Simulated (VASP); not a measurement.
# SiGe2 in VASP: notebook

Runs on SiGe2. Level: PBE+D3(BJ). Tasks: single point.

Program: VASP 6.6.1. These are calculated values, not measurements. Logs are shortened: lines on timing, memory, paths and dates and some standing lists are left out, and cuts for length are marked.

**1. The cell of the first run**

The cell holds a slab with vacuum, 3 atoms: a = 4.023 Å, b = 4.023 Å, c = 17.784 Å, α = 90.00°, β = 90.00°, γ = 120.00°.

**2. Single point, PBE+D3(BJ), collinear spin**

INCAR

```
  PREC = Accurate
  ENCUT = 410
  EDIFF = 1E-6
  ISMEAR = 0
  SIGMA = 0.1
  LREAL = False
  LASPH = True
  NELM = 200
  ALGO = Normal
  ISIF = 2
  LWAVE = False
  LCHARG = False
  ISPIN = 2
  MAGMOM = 0 0 2
  LORBIT = 11
  LDIPOL = True
  IDIPOL = 3
  DIPOL = 0.5 0.5 0.303
  GGA = PE
  IVDW = 12
  NBANDS = 27
  GGA_COMPAT = False
  NELMDL = -8
```

KPOINTS

```
regular mesh
0
Gamma
  9 9 1
```

POSCAR

```
SiGe2
1.0
    4.0226895335      0.0000000000      0.0000000000
   -2.0113447668      3.4837513276      0.0000000000
    0.0000000000      0.0000000000     17.7842610211
Ge Si
2 1
Direct
    0.3333333333      0.6666666667      0.2633936274
    0.6666666667      0.3333333333      0.2249179764
    0.7777777778      1.5555555556      0.4208362109
```

Potentials or basis: VASP PAW PBE potentials, release 64 (Ge_d, Si).

Run with:

```sh
> cat potpaw_PBE.64/Ge_d/POTCAR potpaw_PBE.64/Si/POTCAR > POTCAR
> mpirun -np 1 vasp_std > vasp.out
```

OUTCAR:

```text
PREC = Accurate
   ENCUT = 410
   EDIFF = 1E-6
   ISMEAR = 0
   LREAL = False
   LASPH = True
   NELM = 200
   ISIF = 2
   ISPIN = 2
   LORBIT = 11
   GGA = PE
   IVDW = 12
   NELMDL = -8
 IVDW          = 12

 ion  position               nearest neighbor table
   1  0.333  0.667  0.263-   2 2.42   2 2.42   2 2.42
   2  0.667  0.333  0.225-   1 2.42   1 2.42   1 2.42
   3  0.778  0.556  0.421-

  LATTYP: Found a hexagonal cell.
 ALAT       =     4.0226895335
 C/A-ratio  =     4.4209877180

  Lattice vectors:

 A1 = (   4.0226895335,   0.0000000000,   0.0000000000)
 A2 = (  -2.0113447668,   3.4837513276,   0.0000000000)
 A3 = (   0.0000000000,   0.0000000000,  17.7842610211)

Analysis of symmetry for initial positions (statically):
=====================================================================
 Subroutine PRICEL returns:
 Original cell was already a primitive cell.

 Routine SETGRP: Setting up the symmetry group for a
 hexagonal supercell.

 Subroutine GETGRP returns: Found  2 space group operations
 (whereof  2 operations were pure point group operations)
 out of a pool of 24 trial point group operations.

The static configuration has the point symmetry C_1h.

Analysis of symmetry for dynamics (positions and initial velocities):
=====================================================================
 Subroutine PRICEL returns:
 Original cell was already a primitive cell.

 Routine SETGRP: Setting up the symmetry group for a
 hexagonal supercell.

 Subroutine GETGRP returns: Found  2 space group operations
 (whereof  2 operations were pure point group operations)
 out of a pool of 24 trial point group operations.

The dynamic configuration has the point symmetry C_1h.

Analysis of structural, dynamic, and magnetic symmetry:
=====================================================================
 Subroutine PRICEL returns:
 Original cell was already a primitive cell.

 Routine SETGRP: Setting up the symmetry group for a
 hexagonal supercell.

 Subroutine GETGRP returns: Found  2 space group operations
 (whereof  2 operations were pure point group operations)
 out of a pool of 24 trial point group operations.

The overall configuration has the point symmetry C_1h.

 Subroutine INISYM returns: Found  2 space group operations
 (whereof  2 operations are pure point group operations),
 and found     1 'primitive' translations

----------------------------------------------------------------------------------------

                                     Primitive cell

  volume of cell :     249.2295

  direct lattice vectors                    reciprocal lattice vectors
     4.022689534  0.000000000  0.000000000     0.248589903  0.143523447  0.000000000
    -2.011344767  3.483751328  0.000000000     0.000000000  0.287046895  0.000000000
     0.000000000  0.000000000 17.784261021     0.000000000  0.000000000  0.056229494

  length of vectors
     4.022689534  4.022689534 17.784261021     0.287046895  0.287046895  0.056229494

  position of ions in fractional coordinates (direct lattice)
     0.333333333  0.666666667  0.263393627
     0.666666667  0.333333333  0.224917976
     0.777777778  0.555555556  0.420836211

  ion indices of the primitive-cell ions
   primitive index   ion index
                 1           1
                 2           2
                 3           3

----------------------------------------------------------------------------------------

 KPOINTS: regular mesh

Automatic generation of k-mesh.
 Grid dimensions read from file:
 generate k-points for:    9    9    1

 Generating k-lattice:

  Cartesian coordinates                     Fractional coordinates (reciprocal lattice)
     0.027621100  0.015947050  0.000000000     0.111111111  0.000000000  0.000000000
     0.000000000  0.031894099  0.000000000     0.000000000  0.111111111  0.000000000
     0.000000000  0.000000000  0.056229494     0.000000000  0.000000000  1.000000000

  Length of vectors
     0.031894099  0.031894099  0.056229494

  Shift w.r.t. Gamma in fractional coordinates (k-lattice)
     0.000000000  0.000000000  0.000000000

 Subroutine IBZKPT returns following result:
 ===========================================

 Found     25 irreducible k-points:

 Following reciprocal coordinates:
            Coordinates               Weight
  0.000000  0.000000  0.000000      1.000000
  0.111111 -0.000000  0.000000      4.000000
  0.000000  0.111111  0.000000      2.000000
  0.222222 -0.000000  0.000000      4.000000
  0.000000  0.222222  0.000000      2.000000
  0.333333 -0.000000  0.000000      4.000000
[... 16 lines left out ...]
 -0.222222 -0.444444  0.000000      4.000000
  0.444444  0.333333  0.000000      4.000000
   k-points           NKPTS =     25   k-points in BZ     NKDIM =     25   number of bands    NBANDS=     27
   number of dos      NEDOS =    301   number of ions     NIONS =      3
   total plane-waves  NPLWV =  94080
   dimension x,y,z NGX =    28 NGY =   28 NGZ =  120
   dimension x,y,z NGXF=    56 NGYF=   56 NGZF=  240
   ions per type =               2   1
   NGX,Y,Z   is equivalent  to a cutoff of  11.57, 11.57, 11.22 a.u.
   NGXF,Y,Z  is equivalent  to a cutoff of  23.14, 23.14, 22.44 a.u.
 SYSTEM =  unknown system
   PREC   = accura    normal or accurate (medium, high low for compatibility)
   ISTART =      0    job   : 0-new  1-cont  2-samecut
   ICHARG =      2    charge: 1-file 2-atom 10-const
   ISPIN  =      2    spin polarized calculation?
   LNONCOLLINEAR =      F non collinear calculations
   LSORBIT =      F    spin-orbit coupling
   LASPH  =      T    aspherical Exc in radial PAW
   ENCUT  =  410.0 eV  30.13 Ry    5.49 a.u.   6.64  6.64 29.36*2*pi/ulx,y,z
   NELM   =    200;   NELMIN=  2; NELMDL= -8     # of ELM steps
   EDIFF  = 0.1E-05   stopping-criterion for ELM
   LREAL  =      F    real-space projection
   EDIFFG = 0.1E-04   stopping-criterion for IOM
   NSW    =      0    number of steps for IOM
   IBRION =     -1    ionic relax: 0-MD 1-quasi-New 2-CG
   NFREE  =      0    steps in history (QN), initial steepest desc. (CG)
   ISIF   =      2    stress and relaxation
   ISYM   =      2    0-nonsym 1-usesym 2-fastsym
   POTIM  = 0.5000    time-step for ionic-motion
   TEBEG  =    0.0;   TEEND  =   0.0 temperature during run
   PSTRESS=    0.0 pullay stress
   NELECT =      32.0000    total number of electrons
   NUPDOWN=      -1.0000    fix difference up-down
   EMIN   =  10.00;   EMAX   =-10.00  energy-range for DOS
   EFERMI =   0.00;   METHOD = LEGACY
   ISMEAR =     0;   SIGMA  =   0.10  broadening in eV -4-tet -1-fermi 0-gaus
   EFERMI_NEDOS =   21; number of points for ismear=-14 and -15
   IALGO  =     38    algorithm
   IMIX   =      4    mixing-type and parameters
     AMIX     =   0.40;   BMIX     =  1.00
     AMIX_MAG =   1.60;   BMIX_MAG =  1.00
  volume/ion in A,a.u.               =      83.08       560.63
  Fermi-wavevector in a.u.,A,eV,Ry     =   0.825895  1.560716  9.280575  0.682103
  Thomas-Fermi vector in A             =   1.937833
   LORBIT       =     11    0 simple, 1 ext, 2 COOP (PROOUT), +10 PAW based schemes
   GGA     = PE    functional components
   LHFCALC =     F    Hartree Fock is set to
   AEXX    =    0.0000 exact exchange contribution
   IVDW    =    12    specifies the selected vdW correction
   LEPSILON=     F    determine dielectric tensor
   LRPA    =     F    only Hartree local field effects (RPA)
 spin polarized calculation
 Gauss-broadening in eV      SIGMA  =   0.10
  energy-cutoff  :      410.00
  volume of cell :      249.23
 maximum number of plane-waves:      4751
   NGX = 13   NGY = 13   NGZ = 59

 dipolmoment           0.000000      0.000000     -0.001952 electrons x Angstroem

 number of electron      32.0000024 magnetization       0.0019798

 number of electron      32.0000024 magnetization      -0.0008970

 dipolmoment           0.000000      0.000000      0.007872 electrons x Angstroem

 Free energy of the ion-electron system (eV)
  ---------------------------------------------------
  ext. energy  EPLUGINS =         0.00000000
  ---------------------------------------------------
  free energy    TOTEN  =       -10.75098088 eV

  energy without entropy =      -10.74095859  energy(sigma->0) =      -10.74596973

 E-fermi :  -1.4878     XC(G=0):  -3.7161

 val. band max:       -1.4941810244   @ k =   0.1111  -0.0000   0.0000
 cond. band min:      -1.4440219197   @ k =   0.0000   0.2222   0.0000
 fundamental gap:      0.0501591047
 Fermi energy:        -1.4877620157

 spin component 1

 k-point     1 :       0.0000    0.0000    0.0000
  band No.  band energies     occupation
      1     -26.4682      1.00000
      2     -26.4607      1.00000
      3     -26.4132      1.00000
      4     -26.4125      1.00000
      5     -26.4093      1.00000
      6     -26.2981      1.00000
[... 19 lines left out ...]
     26       4.9613      0.00000
     27       5.3984      0.00000
[... 667 lines left out ...]
      5     -26.3524      1.00000
      6     -26.2654      1.00000
[... 19 lines left out ...]
     26       5.8263      0.00000
     27       6.0340      0.00000

 [... further k-points ...]

 spin component 2

 k-point     1 :       0.0000    0.0000    0.0000
  band No.  band energies     occupation
      1     -26.4682      1.00000
      2     -26.4607      1.00000
      3     -26.4132      1.00000
      4     -26.4125      1.00000
      5     -26.4093      1.00000
      6     -26.2981      1.00000
[... 19 lines left out ...]
     26       4.9654      0.00000
     27       5.4050      0.00000
[... 667 lines left out ...]
      5     -26.3523      1.00000
      6     -26.2654      1.00000
[... 19 lines left out ...]
     26       5.8291      0.00000
     27       6.0448      0.00000

 [... further k-points ...]

------------------------ aborting loop because EDIFF is reached ----------------------------------------

 vacuum level on the upper side and lower side of the slab       (xc-potential included)         0.049        -0.049

 Edisp (eV)   -0.66332

 E8    (eV) :    -0.3042

  FORCE on cell =-STRESS in cart. coord.  units (eV):
  Direction    XX          YY          ZZ          XY          YZ          ZX
  --------------------------------------------------------------------------------------
  -------------------------------------------------------------------------------------
  Total      -2.46945    -1.83642    -3.86942     0.00000    -0.53892     0.00000
  in kB     -15.87490   -11.80545   -24.87466     0.00000    -3.46446     0.00000
  external pressure =      -17.52 kB  Pullay stress =        0.00 kB

 VOLUME and BASIS-vectors are now :
 -----------------------------------------------------------------------------
  energy-cutoff  :      410.00
  volume of cell :      249.23
      direct lattice vectors                 reciprocal lattice vectors
     4.022689534  0.000000000  0.000000000     0.248589903  0.143523447  0.000000000
    -2.011344767  3.483751328  0.000000000     0.000000000  0.287046895  0.000000000
     0.000000000  0.000000000 17.784261021     0.000000000  0.000000000  0.056229494

 POSITION                                       TOTAL-FORCE (eV/Angst)
 -----------------------------------------------------------------------------------
     -0.00000      2.32250      4.68426        -0.000000      0.023336      1.209601
      2.01134      1.16125      4.00000        -0.000000      0.135907      0.103904
      2.01134      1.93542      7.48426         0.000000     -0.159243     -1.313505
 -----------------------------------------------------------------------------------
    total drift:                               -0.000001     -0.000013     -0.002514

  FREE ENERGIE OF THE ION-ELECTRON SYSTEM (eV)
  ---------------------------------------------------
  free  energy   TOTEN  =       -11.4143003401 eV

  energy  without entropy=      -11.4042780448  energy(sigma->0) =      -11.40928919

 vacuum level on the upper side and lower side of the slab         2.556         2.458

 total charge

# of ion       s       p       d       tot
------------------------------------------
    1        1.168   1.132  10.014  12.314
    2        1.192   1.136  10.008  12.337
    3        0.958   0.485   0.000   1.443
--------------------------------------------------
tot          3.318   2.753  20.022  26.093

 magnetization (x)

# of ion       s       p       d       tot
------------------------------------------
    1       -0.000   0.000  -0.000  -0.000
    2       -0.000   0.000  -0.000   0.000
    3        0.000  -0.000   0.000  -0.000
--------------------------------------------------
tot         -0.000  -0.000  -0.000  -0.000
```

Wall time 11 min (1 thread of Oxide Virtual Turin-like, shared host); peak memory 0.43 GiB.

Results:

| Quantity | Value |
| --- | --- |
| Free energy | -11.4143 eV |
| Largest force | 1.323 eV/Å |
| Band gap on the k mesh | zero (filled and empty bands overlap) |
| Net moment | 0.00 μB per cell |
| Valence electrons inside the program's atomic spheres | Ge 12.31, 12.34; Si 1.44 |
| Dispersion energy per atom | -0.221 eV |

Forces in eV/Å, atoms in the order of the input:
```
Ge   0.000  0.023  1.210
Ge   0.000  0.136  0.104
Si   0.000 -0.159 -1.314
```

**3. Single point, PBE+D3(BJ), collinear spin**

INCAR

```
PREC = Accurate ; ENCUT = 410
EDIFF = 1E-6 ; ISMEAR = 0
SIGMA = 0.1 ; LREAL = False
LASPH = True ; NELM = 200
ALGO = Normal ; ISIF = 2
LWAVE = False ; LCHARG = True
ISPIN = 2 ; MAGMOM = 0 0 2
LORBIT = 11 ; LDIPOL = True
IDIPOL = 3 ; DIPOL = 0.5 0.5 0.303
GGA = PE ; IVDW = 12
LELF = True ; LVHAR = True
LVACPOTAV = True ; NBANDS = 27
GGA_COMPAT = False ; NELMDL = -8
```

KPOINTS is that of step 2.

Edit POSCAR of step 2 so:

```diff
@@ -10,2 +10,2 @@
     0.6666666667      0.3333333333      0.2249179764
-    0.7777777778      1.5555555556      0.4208362109
+    1.2222222222      1.1111111111      0.4208362109
```

Potentials or basis: VASP PAW PBE potentials, release 64 (Ge_d, Si).

Run with:

```sh
> cat potpaw_PBE.64/Ge_d/POTCAR potpaw_PBE.64/Si/POTCAR > POTCAR
> mpirun -np 1 vasp_std > vasp.out
```

Wall time 15 min (1 thread of Oxide Virtual Turin-like, shared host); peak memory 0.44 GiB.

It converged, with:

* Free energy: -11.2167 eV
* Largest force: 1.148 eV/Å
* Band gap on the k mesh: zero (filled and empty bands overlap)
* Net moment: 0.00 μB per cell
* Valence electrons inside the program's atomic spheres: Ge 12.32, 12.33; Si 1.44
* Dispersion energy per atom: -0.222 eV

Forces in eV/Å, atoms in the order of the input:
```
Ge  -0.174 -0.101  1.130
Ge  -0.091 -0.053 -0.025
Si   0.265  0.153 -1.105
```

Levels at points of the mesh, in eV from the Fermi level:
Spin up:
| k point | band 13 | band 14 | band 15 | band 16 | band 17 | band 18 | band 19 | band 20 |
| --- | --- | --- | --- | --- | --- | --- | --- | --- |
| (0.00, 0.00, 0.00) | -3.81 | -0.80 | -0.76 | -0.39 | 0.55 | 2.11 | 2.26 | 2.96 |
Spin down:
```
           k point  band 12  band 13  band 14  band 15  band 16  band 17  band 18  band 19  band 20  band 21
(0.00, 0.00, 0.00)    -7.39    -3.81    -0.80    -0.76    -0.39     0.55     2.11     2.26     2.96     3.53
```

The gap in the log of VASP goes by the Fermi energy; the results here count the filled bands.